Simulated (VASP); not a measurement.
A run of VASP 6.6.1 is set up as follows.

Contents of INCAR:

```
  PREC = Accurate
  ENCUT = 600
  EDIFF = 1E-6
  ISMEAR = 0
  SIGMA = 0.05
  LREAL = False
  LASPH = True
  NELM = 200
  ALGO = Normal
  ISIF = 2
  LWAVE = False
  LCHARG = False
  ISPIN = 2
  MAGMOM = 1.53 -0.01
  LORBIT = 11
  LMAXMIX = 4
  LDAU = True
  LDAUTYPE = 2
  LDAUL = 2 -1
  LDAUU = 5 0
  LDAUJ = 0 0
  LDAUPRINT = 1
  GGA = CA
  NBANDS = 20
  GGA_COMPAT = False
```

KPOINTS

```
Automatic mesh
0
Gamma
  7 7 7
```

POSCAR

```
TiO
1.0
    0.0000000000      2.4692916300      2.4692916300
    2.4692916300      0.0000000000      2.4692916300
    2.4692916300      2.4692916300      0.0000000000
Ti O
1 1
Direct
    0.0000000000      0.0000000000      0.0000000000
    0.2500000000      0.2500000000      0.2500000000
```

Potentials or basis: VASP PAW LDA potentials, release 64 (Ti_sv, O).

Command:

```sh
$ cat potpaw_LDA.64/Ti_sv/POTCAR potpaw_LDA.64/O/POTCAR > POTCAR
$ mpirun -np 1 vasp_std > vasp.out
```

Problem. Predict the net moment.

Solution. -0.35 μB per cell.

Problem. Estimate the pressure.

Solution. -23.9 GPa.

Problem. What does it give for the site moments?

Solution. Ti -0.28; O -0.00 μB.

Eigenvalues of the final occupation matrices:
```
    site  spin  trace               eigenvalues
site 1 d     1   0.69  0.04 0.04 0.20 0.20 0.20
site 1 d     2   0.96  0.10 0.10 0.26 0.26 0.26
```

Caveat: the cell stands under tension; a moment this small can come from the mesh or the smearing.

Cost: the LDA+U single point behind this (2 atoms in its input) took 24 s on one MPI rank of Intel Xeon 8481C. The host was shared, so the time is rough.
